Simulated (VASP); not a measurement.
# InAg (Amm2) in VASP: notebook

InAg is run at these levels: LDA; tasks: single point.

Program: VASP 6.6.1. These are calculated values, not measurements. Logs are shortened: lines on timing, memory, paths and dates and some standing lists are left out, and cuts for length are marked.

### Step 1. The cell of the first run

Symmetry: Amm2, No. 38, orthorhombic system. Conventional cell: a = 3.465 Å, b = 4.900 Å, c = 4.900 Å, α = 90.00°, β = 90.00°, γ = 90.00°. In (site symmetry mm2) has 8 Ag at 2.77 to 3.24 Å and 6 In at 3.46 Å within 3.7 Å. Within 3.7 Å of Ag (site symmetry mm2) lie 8 In at 2.77 to 3.24 Å and 6 Ag at 3.46 Å.

### Step 2. Single point, LDA (atom 1 (In) moved by (-0.200, -0.200) A along y and z)

File INCAR:

```
PREC = Accurate ; ENCUT = 500
EDIFF = 1E-6 ; ISMEAR = 0
SIGMA = 0.15 ; LREAL = F
LASPH = T ; NELM = 120
ALGO = Normal ; ISIF = 2
LWAVE = F ; LCHARG = F
NBANDS = 19 ; GGA_COMPAT = F
```

File KPOINTS:

```
Automatic mesh
0
Gamma
  14 14 14
```

File POSCAR:

```
InAg
1.0
    3.4647886600      0.0000000000      0.0000000000
    0.0000000000      3.4647886600      0.0000000000
    0.0000000000      0.0000000000      3.4647886600
In Ag
1 1
Direct
    0.5000000000      0.4422764216      0.4422764216
    0.0000000000      0.0000000000      0.0000000000
```

Potentials or basis: VASP PAW LDA potentials, release 64 (In_d, Ag).

Launch:

```bash
cat potpaw_LDA.64/In_d/POTCAR potpaw_LDA.64/Ag/POTCAR > POTCAR
mpirun -np 1 vasp_std > vasp.out
```

OUTCAR:

```text
PREC = Accurate
   ENCUT = 500
   EDIFF = 1E-6
   ISMEAR = 0
   LREAL = F
   LASPH = T
   NELM = 120
   ISIF = 2

 ion  position               nearest neighbor table
   1  0.500  0.442  0.442-   2 2.77   2 2.77   2 3.01   2 3.01   2 3.01   2 3.01   2 3.24   2 3.24

   2  0.000  0.000  0.000-   1 2.77   1 2.77   1 3.01   1 3.01   1 3.01   1 3.01   1 3.24   1 3.24

  LATTYP: Found a simple cubic cell.
 ALAT       =     3.4647886600

  Lattice vectors:

 A1 = (   3.4647886600,   0.0000000000,   0.0000000000)
 A2 = (   0.0000000000,   3.4647886600,   0.0000000000)
 A3 = (   0.0000000000,   0.0000000000,   3.4647886600)

Analysis of symmetry for initial positions (statically):
=====================================================================
 Subroutine PRICEL returns:
 Original cell was already a primitive cell.

 Routine SETGRP: Setting up the symmetry group for a
 simple cubic supercell.

 Subroutine GETGRP returns: Found  4 space group operations
 (whereof  4 operations were pure point group operations)
 out of a pool of 48 trial point group operations.

The static configuration has the point symmetry C_2v.

Analysis of symmetry for dynamics (positions and initial velocities):
=====================================================================
 Subroutine PRICEL returns:
 Original cell was already a primitive cell.

 Routine SETGRP: Setting up the symmetry group for a
 simple cubic supercell.

 Subroutine GETGRP returns: Found  4 space group operations
 (whereof  4 operations were pure point group operations)
 out of a pool of 48 trial point group operations.

The dynamic configuration has the point symmetry C_2v.

 Subroutine INISYM returns: Found  4 space group operations
 (whereof  4 operations are pure point group operations),
 and found     1 'primitive' translations

----------------------------------------------------------------------------------------

                                     Primitive cell

  volume of cell :      41.5940

  direct lattice vectors                    reciprocal lattice vectors
     3.464788660  0.000000000  0.000000000     0.288617892  0.000000000  0.000000000
     0.000000000  3.464788660  0.000000000     0.000000000  0.288617892  0.000000000
[... 80 lines left out ...]
   LNONCOLLINEAR =      F non collinear calculations
   LSORBIT =      F    spin-orbit coupling
   LASPH  =      T    aspherical Exc in radial PAW
   ENCUT  =  500.0 eV  36.75 Ry    6.06 a.u.   6.32  6.32  6.32*2*pi/ulx,y,z
   NELM   =    120;   NELMIN=  2; NELMDL= -5     # of ELM steps
   EDIFF  = 0.1E-05   stopping-criterion for ELM
   LREAL  =      F    real-space projection
   EDIFFG = 0.1E-04   stopping-criterion for IOM
   NSW    =      0    number of steps for IOM
   IBRION =     -1    ionic relax: 0-MD 1-quasi-New 2-CG
   NFREE  =      0    steps in history (QN), initial steepest desc. (CG)
   ISIF   =      2    stress and relaxation
   ISYM   =      2    0-nonsym 1-usesym 2-fastsym
   POTIM  = 0.5000    time-step for ionic-motion
   TEBEG  =    0.0;   TEEND  =   0.0 temperature during run
   PSTRESS=    0.0 pullay stress
   NELECT =      24.0000    total number of electrons
   NUPDOWN=      -1.0000    fix difference up-down
   EMIN   =  10.00;   EMAX   =-10.00  energy-range for DOS
   EFERMI =   0.00;   METHOD = LEGACY
   ISMEAR =     0;   SIGMA  =   0.15  broadening in eV -4-tet -1-fermi 0-gaus
   EFERMI_NEDOS =   21; number of points for ismear=-14 and -15
   IALGO  =     38    algorithm
   IMIX   =      4    mixing-type and parameters
     AMIX     =   0.40;   BMIX     =  1.00
     AMIX_MAG =   1.60;   BMIX_MAG =  1.00
  volume/ion in A,a.u.               =      20.80       140.34
  Fermi-wavevector in a.u.,A,eV,Ry     =   1.362914  2.575534 25.273297  1.857535
  Thomas-Fermi vector in A             =   2.489362
   LORBIT       =      0    0 simple, 1 ext, 2 COOP (PROOUT), +10 PAW based schemes
   GGA     = CA    functional components
   LHFCALC =     F    Hartree Fock is set to
   AEXX    =    0.0000 exact exchange contribution
   IVDW    =     0    specifies the selected vdW correction
   LEPSILON=     F    determine dielectric tensor
   LRPA    =     F    only Hartree local field effects (RPA)
 non-spin polarized calculation
 Gauss-broadening in eV      SIGMA  =   0.15
  energy-cutoff  :      500.00
  volume of cell :       41.59
 maximum number of plane-waves:      1078
 NGX is ok and might be reduce to    28
   NGX = 13   NGY = 13   NGZ = 13

 number of electron      24.0000006 magnetization

 Free energy of the ion-electron system (eV)
  ---------------------------------------------------
  ext. energy  EPLUGINS =         0.00000000
  ---------------------------------------------------
  free energy    TOTEN  =        -6.80810855 eV

  energy without entropy =       -6.79881063  energy(sigma->0) =       -6.80345959

 E-fermi :   8.3070     XC(G=0): -11.5643

 val. band max:        8.3069241395   @ k =  -0.4286  -0.3571   0.0714
 cond. band min:       8.3074474105   @ k =  -0.2857  -0.2857   0.0714
 fundamental gap:      0.0005232710
 Fermi energy:         8.3070460096

 k-point     1 :       0.0000    0.0000    0.0000
  band No.  band energies     occupation
      1      -6.4773      2.00000
      2      -6.4728      2.00000
      3      -6.2443      2.00000
      4      -6.2207      2.00000
      5      -6.2130      2.00000
      6      -1.2410      2.00000
[... 505 lines left out ...]
      6      -0.5547      2.00000
[... 11 lines left out ...]
     18      20.6146      0.00000
     19      21.4528      0.00000

 [... further k-points ...]

------------------------ aborting loop because EDIFF is reached ----------------------------------------

  FORCE on cell =-STRESS in cart. coord.  units (eV):
  Direction    XX          YY          ZZ          XY          YZ          ZX
  --------------------------------------------------------------------------------------
  -------------------------------------------------------------------------------------
  Total       -0.7773054     -0.9858435     -0.9858435      0.0000000      0.4594315      0.0000000
  in kB      -29.9413946    -37.9741724    -37.9741724      0.0000000     17.6970581      0.0000000
  external PRESSURE =     -35.2965798 kB  Pullay stress =       0.0000000 kB

 VOLUME and BASIS-vectors are now :
 -----------------------------------------------------------------------------
  energy-cutoff  :      500.00
  volume of cell :       41.59
      direct lattice vectors                 reciprocal lattice vectors
     3.464788660  0.000000000  0.000000000     0.288617892  0.000000000  0.000000000
     0.000000000  3.464788660  0.000000000     0.000000000  0.288617892  0.000000000
     0.000000000  0.000000000  3.464788660     0.000000000  0.000000000  0.288617892

 POSITION                                       TOTAL-FORCE (eV/Angst)
 -----------------------------------------------------------------------------------
      1.73239      1.53239      1.53239         0.000000      0.377657      0.377657
      0.00000      0.00000      0.00000         0.000000     -0.377657     -0.377657
 -----------------------------------------------------------------------------------
    total drift:                                0.000000      0.000121      0.000121

  FREE ENERGIE OF THE ION-ELECTRON SYSTEM (eV)
  ---------------------------------------------------
  free  energy   TOTEN  =        -6.8081085496 eV

  energy  without entropy=       -6.7988106284  energy(sigma->0) =       -6.80345959
```

OSZICAR:

```text
N       E                     dE             d eps       ncg     rms          rms(c)
DAV:   1     0.176409147349E+03    0.17641E+03   -0.11719E+04 17656   0.160E+03
DAV:   2     0.245637966130E+01   -0.17395E+03   -0.16709E+03 17455   0.359E+02
DAV:   3    -0.703665457700E+01   -0.94930E+01   -0.94172E+01 19981   0.890E+01
DAV:   4    -0.723932614300E+01   -0.20267E+00   -0.20255E+00 20439   0.121E+01
DAV:   5    -0.724765086057E+01   -0.83247E-02   -0.83241E-02 22328   0.247E+00    0.587E+00
DAV:   6    -0.684191600957E+01    0.40573E+00   -0.20127E+00 18972   0.127E+01    0.401E+00
DAV:   7    -0.681776715348E+01    0.24149E-01   -0.69906E-02 20776   0.350E+00    0.212E+00
DAV:   8    -0.680869637441E+01    0.90708E-02   -0.11639E-02 23594   0.136E+00    0.270E-01
DAV:   9    -0.680814964213E+01    0.54673E-03   -0.18717E-03 23034   0.684E-01    0.154E-01
DAV:  10    -0.680811018192E+01    0.39460E-04   -0.20953E-04 19582   0.151E-01    0.352E-02
DAV:  11    -0.680810862374E+01    0.15582E-05   -0.11267E-05 20609   0.382E-02    0.134E-02
DAV:  12    -0.680810854964E+01    0.74099E-07   -0.64500E-07 10628   0.794E-03
   1 F= -.68081085E+01 E0= -.68034596E+01  d E =-.929792E-02
```

Run time: 4 min. Hardware: 1 thread of Intel Xeon 6975P-C, shared host; peak memory 0.43 GiB.

Results:

```
Free energy            : -6.8081 eV
Pressure               : -3.5 GPa
Largest force          : 0.534 eV/Å
Band gap on the k mesh : zero (band 12 reaches 11.41 eV, above the bottom of band 13 at 7.15 eV)
```

Forces on the atoms (eV/Å):
```
In   0.000  0.378  0.378
Ag   0.000 -0.378 -0.378
```

Stress tensor (GPa, compression positive):
```
-2.99  0.00  0.00
 0.00 -3.80  1.77
 0.00  1.77 -3.80
```

Caveat: the cell differs from its parent crystal (atom 1 (In) moved by (-0.200, -0.200) A along y and z); spin-orbit coupling is left out, which moves the levels of the heavy elements.

### Step 3. Single point, LDA (atom 1 (In) moved by (-0.100, -0.100) A along y and z)

File INCAR:

```
PREC = Accurate
ENCUT = 500
EDIFF = 1E-6
ISMEAR = 0
SIGMA = 0.15
LREAL = False
LASPH = True
NELM = 120
ALGO = Normal
ISIF = 2
LWAVE = False
LCHARG = False
GGA = CA
NBANDS = 19
GGA_COMPAT = False
```

File KPOINTS:

```
regular mesh
0
Gamma
  14 14 14
```

POSCAR: that of step 2 with these lines changed.

```diff
@@ -8,3 +8,3 @@
 Direct
-    0.5000000000      0.4422764216      0.4422764216
+    0.5000000000      0.4711382108      0.4711382108
     0.0000000000      0.0000000000      0.0000000000
```

Potentials or basis: VASP PAW LDA potentials, release 64 (In_d, Ag).

Launch:

```bash
cat potpaw_LDA.64/In_d/POTCAR potpaw_LDA.64/Ag/POTCAR > POTCAR
mpirun -np 1 vasp_std > vasp.out
```

It took 3.9 min on 1 thread of Intel Xeon 6975P-C, shared host; peak memory 0.43 GiB.

Results (log left out):

| Quantity | Value |
| --- | --- |
| Free energy | -6.8602 eV |
| Pressure | -4.7 GPa |
| Largest force | 0.225 eV/Å |
| Band gap on the k mesh | zero (band 12 reaches 11.40 eV, above the bottom of band 13 at 7.08 eV) |

Forces in eV/Å, atoms in the order of the input:
```
In   0.000  0.159  0.159
Ag   0.000 -0.159 -0.159
```

Stress tensor (GPa, compression positive):
```
-4.62  0.00  0.00
 0.00 -4.79  0.44
 0.00  0.44 -4.79
```

Levels at points of the mesh, in eV from the Fermi level:
| k point | band 10 | band 11 | band 12 | band 13 | band 14 | band 15 |
| --- | --- | --- | --- | --- | --- | --- |
| (0.00, 0.00, 0.00) | -4.63 | -4.63 | 3.10 | 3.13 | 3.14 | 5.95 |
| (0.50, 0.00, 0.00) | -5.10 | -4.65 | -3.48 | 7.04 | 7.04 | 8.35 |
| (0.00, 0.50, 0.00) | -5.09 | -4.66 | -3.46 | 6.99 | 7.09 | 8.46 |
| (0.50, 0.50, 0.00) | -4.29 | -2.50 | -2.47 | -1.22 | 0.27 | 7.73 |
| (0.00, 0.50, 0.50) | -4.29 | -2.52 | -2.48 | -1.21 | 0.27 | 7.72 |
| (0.50, 0.50, 0.50) | -4.27 | -1.29 | 2.00 | 2.01 | 2.30 | 2.58 |

Caveat: the cell differs from its parent crystal (atom 1 (In) moved by (-0.100, -0.100) A along y and z); spin-orbit coupling is left out, which moves the levels of the heavy elements.
